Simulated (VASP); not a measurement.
# Sn4H10 in VASP: single point with PBE

Aim: the single point of Sn4H10 with PBE.

Program: VASP 6.6.1. These are calculated values, not measurements. Logs are shortened: lines on timing, memory, paths and dates and some standing lists are left out, and cuts for length are marked.

### Step 1. The cell of the first run

The cell holds a cluster in a box, 14 atoms: a = 15.000 Å, b = 13.600 Å, c = 13.900 Å, α = 90.00°, β = 90.00°, γ = 90.00°.

### Step 2. Single point, PBE

Contents of INCAR:

```
SYSTEM = Sn2H5
PREC     = Accurate       ! precision mode
ENCUT    = 520            ! plane-wave cutoff, eV
EDIFF    = 1E-6           ! SCF threshold, eV
ISMEAR   = 0              ! smearing method
SIGMA    = 0.05           ! smearing width, eV
LREAL    = .False.        ! projectors in reciprocal space
LASPH    = .True.         ! aspherical terms in the spheres
NELM     = 60             ! most SCF steps
ALGO     = Normal         ! electronic algorithm
ISIF     = 2              ! what is computed and relaxed
LWAVE    = .False.        ! write WAVECAR
LCHARG   = .True.         ! write CHGCAR
GGA      = PE             ! functional
LELF     = .True.         ! ELF
LVHAR    = .True.       
NBANDS   = 46             ! bands
```

Contents of KPOINTS:

```
Automatic mesh
0
Gamma
  1 1 1
  0 0 0
```

Contents of POSCAR:

```
Sn2H5
1.0
   15.0000000000      0.0000000000      0.0000000000
    0.0000000000     13.6000000000      0.0000000000
    0.0000000000      0.0000000000     13.9000000000
Sn H
4 10
Direct
    0.4437816636      0.5005504438      0.3852440921
    0.5562201170      0.6172954959      0.4994618946
    0.6658251584      0.5028840198      0.6182646370
    0.3341739052      0.3791254487      0.4971808086
    0.5087987606      0.4279344919      0.3112340582
    0.3790610037      0.5735199974      0.3112252569
    0.4912058556      0.6929437381      0.5705078151
    0.6209396993      0.6929400377      0.4280583621
    0.6014434723      0.4284646809      0.6906591543
    0.7333526386      0.4283131990      0.5495357279
    0.7325835142      0.5743711049      0.6909554565
    0.3985526124      0.3051302792      0.5699932366
    0.2666408861      0.4493600389      0.5701450975
    0.2674207131      0.3048389077      0.4272223433
```

Potentials or basis: VASP PAW PBE potentials, release 64 (Sn_d, H).

Started as:

```console
$ cat potpaw_PBE.64/Sn_d/POTCAR potpaw_PBE.64/H/POTCAR > POTCAR
$ mpirun -np 1 vasp_gam > vasp.out
```

OUTCAR:

```text
SYSTEM = Sn2H5
   PREC = Accurate
   ENCUT = 520
   EDIFF = 1E-6
   ISMEAR = 0
   LREAL = .False.
   LASPH = .True.
   NELM = 60
   ISIF = 2
   GGA = PE

 ion  position               nearest neighbor table
   1  0.444  0.501  0.385-   5 1.73   6 1.73   4 2.80   2 2.81
   2  0.556  0.617  0.499-   7 1.73   8 1.73   3 2.80   1 2.81
   3  0.666  0.503  0.618-  10 1.72  11 1.72   9 1.72   2 2.80
   4  0.334  0.379  0.497-  13 1.72  14 1.72  12 1.72   1 2.80
   5  0.509  0.428  0.311-   1 1.73
   6  0.379  0.574  0.311-   1 1.73
   7  0.491  0.693  0.571-   2 1.73
   8  0.621  0.693  0.428-   2 1.73
   9  0.601  0.428  0.691-   3 1.72
  10  0.733  0.428  0.550-   3 1.72
  11  0.733  0.574  0.691-   3 1.72
  12  0.399  0.305  0.570-   4 1.72
  13  0.267  0.449  0.570-   4 1.72
  14  0.267  0.305  0.427-   4 1.72

  LATTYP: Found a simple orthorhombic cell.
 ALAT       =    13.6000000000
 B/A-ratio  =     1.0220588235
 C/A-ratio  =     1.1029411765

  Lattice vectors:

 A1 = (   0.0000000000,  13.6000000000,   0.0000000000)
 A2 = (   0.0000000000,   0.0000000000,  13.9000000000)
 A3 = (  15.0000000000,   0.0000000000,   0.0000000000)

Analysis of symmetry for initial positions (statically):
=====================================================================
 Subroutine PRICEL returns:
 Original cell was already a primitive cell.

 Routine SETGRP: Setting up the symmetry group for a
 simple orthorhombic supercell.

 Subroutine GETGRP returns: Found  1 space group operations
 (whereof  1 operations were pure point group operations)
 out of a pool of  8 trial point group operations.

The static configuration has the point symmetry C_1 .

Analysis of symmetry for dynamics (positions and initial velocities):
=====================================================================
 Subroutine PRICEL returns:
 Original cell was already a primitive cell.

 Routine SETGRP: Setting up the symmetry group for a
 simple orthorhombic supercell.

 Subroutine GETGRP returns: Found  1 space group operations
 (whereof  1 operations were pure point group operations)
 out of a pool of  8 trial point group operations.

The dynamic configuration has the point symmetry C_1 .

 Subroutine INISYM returns: Found  1 space group operations
 (whereof  1 operations are pure point group operations),
 and found     1 'primitive' translations

----------------------------------------------------------------------------------------

                                     Primitive cell

  volume of cell :    2835.6000

  direct lattice vectors                    reciprocal lattice vectors
    15.000000000  0.000000000  0.000000000     0.066666667  0.000000000  0.000000000
     0.000000000 13.600000000  0.000000000     0.000000000  0.073529412  0.000000000
     0.000000000  0.000000000 13.900000000     0.000000000  0.000000000  0.071942446

  length of vectors
    15.000000000 13.600000000 13.900000000     0.066666667  0.073529412  0.071942446

  position of ions in fractional coordinates (direct lattice)
     0.443781664  0.500550444  0.385244092
     0.556220117  0.617295496  0.499461895
     0.665825158  0.502884020  0.618264637
     0.334173905  0.379125449  0.497180809
     0.508798761  0.427934492  0.311234058
     0.379061004  0.573519997  0.311225257
     0.491205856  0.692943738  0.570507815
     0.620939699  0.692940038  0.428058362
     0.601443472  0.428464681  0.690659154
     0.733352639  0.428313199  0.549535728
     0.732583514  0.574371105  0.690955456
     0.398552612  0.305130279  0.569993237
     0.266640886  0.449360039  0.570145098
     0.267420713  0.304838908  0.427222343

  ion indices of the primitive-cell ions
   primitive index   ion index
                 1           1
                 2           2
                 3           3
                 4           4
                 5           5
                 6           6
                 7           7
                 8           8
                 9           9
                10          10
                11          11
                12          12
                13          13
                14          14

----------------------------------------------------------------------------------------

 KPOINTS: Automatic mesh

Automatic generation of k-mesh.
 Grid dimensions read from file:
 generate k-points for:    1    1    1

 Generating k-lattice:

  Cartesian coordinates                     Fractional coordinates (reciprocal lattice)
     0.066666667  0.000000000  0.000000000     1.000000000  0.000000000  0.000000000
     0.000000000  0.073529412  0.000000000     0.000000000  1.000000000  0.000000000
     0.000000000  0.000000000  0.071942446     0.000000000  0.000000000  1.000000000

  Length of vectors
     0.066666667  0.073529412  0.071942446

  Shift w.r.t. Gamma in fractional coordinates (k-lattice)
     0.000000000  0.000000000  0.000000000

 Subroutine IBZKPT returns following result:
 ===========================================

 Found      1 irreducible k-points:

 Following reciprocal coordinates:
            Coordinates               Weight
  0.000000  0.000000  0.000000      1.000000
   k-points           NKPTS =      1   k-points in BZ     NKDIM =      1   number of bands    NBANDS=     46
   number of dos      NEDOS =    301   number of ions     NIONS =     14
   total plane-waves  NPLWV = ******
   dimension x,y,z NGX =   112 NGY =  108 NGZ =  108
   dimension x,y,z NGXF=   224 NGYF=  216 NGZF=  216
   ions per type =               4  10
   NGX,Y,Z   is equivalent  to a cutoff of  12.41, 13.20, 12.92 a.u.
   NGXF,Y,Z  is equivalent  to a cutoff of  24.83, 26.40, 25.83 a.u.
 SYSTEM =  Sn2H5
   PREC   = accura    normal or accurate (medium, high low for compatibility)
   ISTART =      0    job   : 0-new  1-cont  2-samecut
   ICHARG =      2    charge: 1-file 2-atom 10-const
   ISPIN  =      1    spin polarized calculation?
   LNONCOLLINEAR =      F non collinear calculations
   LSORBIT =      F    spin-orbit coupling
   LASPH  =      T    aspherical Exc in radial PAW
   ENCUT  =  520.0 eV  38.22 Ry    6.18 a.u.  27.89 25.29 25.84*2*pi/ulx,y,z
   NELM   =     60;   NELMIN=  2; NELMDL= -5     # of ELM steps
   EDIFF  = 0.1E-05   stopping-criterion for ELM
   LREAL  =      F    real-space projection
   EDIFFG = 0.1E-04   stopping-criterion for IOM
   NSW    =      0    number of steps for IOM
   IBRION =     -1    ionic relax: 0-MD 1-quasi-New 2-CG
   NFREE  =      0    steps in history (QN), initial steepest desc. (CG)
   ISIF   =      2    stress and relaxation
   ISYM   =      2    0-nonsym 1-usesym 2-fastsym
   POTIM  = 0.5000    time-step for ionic-motion
   TEBEG  =    0.0;   TEEND  =   0.0 temperature during run
   PSTRESS=    0.0 pullay stress
   NELECT =      66.0000    total number of electrons
   NUPDOWN=      -1.0000    fix difference up-down
   EMIN   =  10.00;   EMAX   =-10.00  energy-range for DOS
   EFERMI =   0.00;   METHOD = LEGACY
   ISMEAR =     0;   SIGMA  =   0.05  broadening in eV -4-tet -1-fermi 0-gaus
   EFERMI_NEDOS =   21; number of points for ismear=-14 and -15
   IALGO  =     38    algorithm
   IMIX   =      4    mixing-type and parameters
     AMIX     =   0.40;   BMIX     =  1.00
     AMIX_MAG =   1.60;   BMIX_MAG =  1.00
  volume/ion in A,a.u.               =     202.54      1366.83
  Fermi-wavevector in a.u.,A,eV,Ry     =   0.467421  0.883297  2.972628  0.218482
  Thomas-Fermi vector in A             =   1.457833
   LORBIT       =      0    0 simple, 1 ext, 2 COOP (PROOUT), +10 PAW based schemes
   GGA     = PE    functional components
   LHFCALC =     F    Hartree Fock is set to
   AEXX    =    0.0000 exact exchange contribution
   IVDW    =     0    specifies the selected vdW correction
   LEPSILON=     F    determine dielectric tensor
   LRPA    =     F    only Hartree local field effects (RPA)
 non-spin polarized calculation
 Gauss-broadening in eV      SIGMA  =   0.05
  energy-cutoff  :      520.00
  volume of cell :     2835.60
 maximum number of plane-waves:     38178
 NGX is ok and might be reduce to   112

 number of electron      65.9999999 magnetization

 Free energy of the ion-electron system (eV)
  ---------------------------------------------------
  ext. energy  EPLUGINS =         0.00000000
  ---------------------------------------------------
  free energy    TOTEN  =       -45.52990029 eV

  energy without entropy =      -45.52990029  energy(sigma->0) =      -45.52990029

 E-fermi :  -5.5560     XC(G=0):  -1.1288

 val. band max:       -5.8172541548   @ k =   0.0000   0.0000   0.0000
 cond. band min:      -1.5450072272   @ k =   0.0000   0.0000   0.0000
 fundamental gap:      4.2722469275
 Fermi energy:        -5.5560431627

 k-point     1 :       0.0000    0.0000    0.0000
  band No.  band energies     occupation
      1     -25.3724      2.00000
      2     -25.3394      2.00000
      3     -25.3320      2.00000
      4     -25.2274      2.00000
      5     -25.2270      2.00000
      6     -25.2153      2.00000
[... 37 lines left out ...]
     44       0.5078      0.00000
     45       0.6042      0.00000
 [bands above 45 left out]

------------------------ aborting loop because EDIFF is reached ----------------------------------------

  FORCE on cell =-STRESS in cart. coord.  units (eV):
  Direction    XX          YY          ZZ          XY          YZ          ZX
  --------------------------------------------------------------------------------------
  -------------------------------------------------------------------------------------
  Total       -0.1893149     -0.1860604     -0.1870322      0.0044921     -0.0126690      0.0044884
  in kB       -0.1069672     -0.1051283     -0.1056774      0.0025381     -0.0071582      0.0025361
  external PRESSURE =      -0.1059243 kB  Pullay stress =       0.0000000 kB

 VOLUME and BASIS-vectors are now :
 -----------------------------------------------------------------------------
  energy-cutoff  :      520.00
  volume of cell :     2835.60
      direct lattice vectors                 reciprocal lattice vectors
    15.000000000  0.000000000  0.000000000     0.066666667  0.000000000  0.000000000
     0.000000000 13.600000000  0.000000000     0.000000000  0.073529412  0.000000000
     0.000000000  0.000000000 13.900000000     0.000000000  0.000000000  0.071942446

 POSITION                                       TOTAL-FORCE (eV/Angst)
 -----------------------------------------------------------------------------------
      6.65672      6.80749      5.35489         0.000541     -0.017292     -0.035073
      8.34330      8.39522      6.94252        -0.000346      0.034749      0.016227
      9.98738      6.83922      8.59388         0.011524     -0.025853      0.009634
      5.01261      5.15611      6.91081        -0.012066     -0.009503      0.026099
      7.63198      5.81991      4.32615        -0.008139      0.008149     -0.000917
      5.68592      7.79987      4.32603         0.011387     -0.004114      0.009922
      7.36809      9.42403      7.93006         0.008213      0.001050     -0.008173
      9.31410      9.42398      5.95001        -0.011304     -0.009760      0.004340
      9.02165      5.82712      9.60016         0.011511      0.012670     -0.005469
     11.00029      5.82506      7.63855        -0.000184      0.008657      0.011535
     10.98875      7.81145      9.60428        -0.012141     -0.006607     -0.013615
      5.97829      4.14977      7.92291        -0.011506      0.005506     -0.012618
      3.99961      6.11130      7.92502         0.000308     -0.011366     -0.008584
      4.01131      4.14581      5.93839         0.012202      0.013715      0.006691
 -----------------------------------------------------------------------------------
    total drift:                               -0.000440     -0.001191     -0.000275

  FREE ENERGIE OF THE ION-ELECTRON SYSTEM (eV)
  ---------------------------------------------------
  free  energy   TOTEN  =       -45.5299002855 eV

  energy  without entropy=      -45.5299002855  energy(sigma->0) =      -45.52990029
```

Run time: 9.4 min. Hardware: 1 thread of Intel Xeon Platinum 8259CL at 2.50GHz (Skylake/Cascade Lake), shared host; peak memory 1.8 GiB.

What came out:

```yaml
Free_energy: -45.5299 eV
Largest_force: 0.039 eV/Å
Gap_between_the_frontier_levels: 4.27 eV
```

Forces in eV/Å, atoms in the order of the input:
```
Sn   0.001 -0.017 -0.035
Sn   0.000  0.035  0.016
Sn   0.012 -0.026  0.010
Sn  -0.012 -0.010  0.026
H   -0.008  0.008 -0.001
H    0.011 -0.004  0.010
H    0.008  0.001 -0.008
H   -0.011 -0.010  0.004
H    0.012  0.013 -0.005
H    0.000  0.009  0.012
H   -0.012 -0.007 -0.014
H   -0.012  0.006 -0.013
H    0.000 -0.011 -0.009
H    0.012  0.014  0.007
```

Caveat: spin-orbit coupling is left out, which moves the levels of the heavy elements.
